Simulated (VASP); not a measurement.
Wanted: the native input for a VASP 6.6.1 run.

* Task: single point
* Functional: PBE
* Potentials or basis: VASP PAW PBE potentials, release 64 (Ge_d, Pt)
* Cutoff: 520 eV
* k mesh: 4 × 4 × 4
* Occupations: gaussian, width 0.1 eV
* Spin: no spin polarisation
* Dipole correction: no
* Further INCAR settings: ALGO = Fast; EDIFF = 1e-06; NBANDS = 37

The structure of Ge2Pt3 lies in POSCAR:

```
Ge2Pt3
1.0
    3.8458579631      0.0000000000      0.0000000000
    0.0000000000      3.8458579631      0.0000000000
    0.0000000000      0.0000000000      6.3027266315
Ge Pt
2 3
Direct
    0.0000000000      0.0000000000      0.7161781928
    0.5000000000      0.5000000000      0.2707024390
    0.5000000000      0.0000000000      0.9748898726
    0.0000000000      0.5000000000      0.9748898726
    0.0000000000      0.0000000000      0.3333395429
```

The input as run:

INCAR

```
SYSTEM = Ge2Pt3
PREC = Accurate ; ENCUT = 520
EDIFF = 1E-6 ; ISMEAR = 0
SIGMA = 0.1 ; LREAL = .False.
LASPH = .True. ; NELM = 80
ALGO = Fast ; ISIF = 2
LWAVE = .False. ; LCHARG = .True.
GGA = PE ; LELF = .True.
LVHAR = .True. ; NBANDS = 37
```

KPOINTS

```
regular mesh
0
Gamma
  4 4 4
  0 0 0
```

Potentials or basis: VASP PAW PBE potentials, release 64 (Ge_d, Pt).

Command:

```sh
$ cat potpaw_PBE.64/Ge_d/POTCAR potpaw_PBE.64/Pt/POTCAR > POTCAR
$ mpirun -np 1 vasp_std > vasp.out
```

Results of the run:

The pressure is -0.1 GPa and the largest force is 0.016 eV/Å. The band gap on the k mesh is zero (band 29 reaches 8.58 eV, above the bottom of band 30 at 6.17 eV).

Caveat: the k points lie up to 0.41 Å⁻¹ apart; spin-orbit coupling is left out, which moves the levels of the heavy elements.

It took 34 s on 1 thread of Intel(R) Xeon(R) 6975P-C (Granite Rapids), on a shared host, peak memory 0.22 GiB.
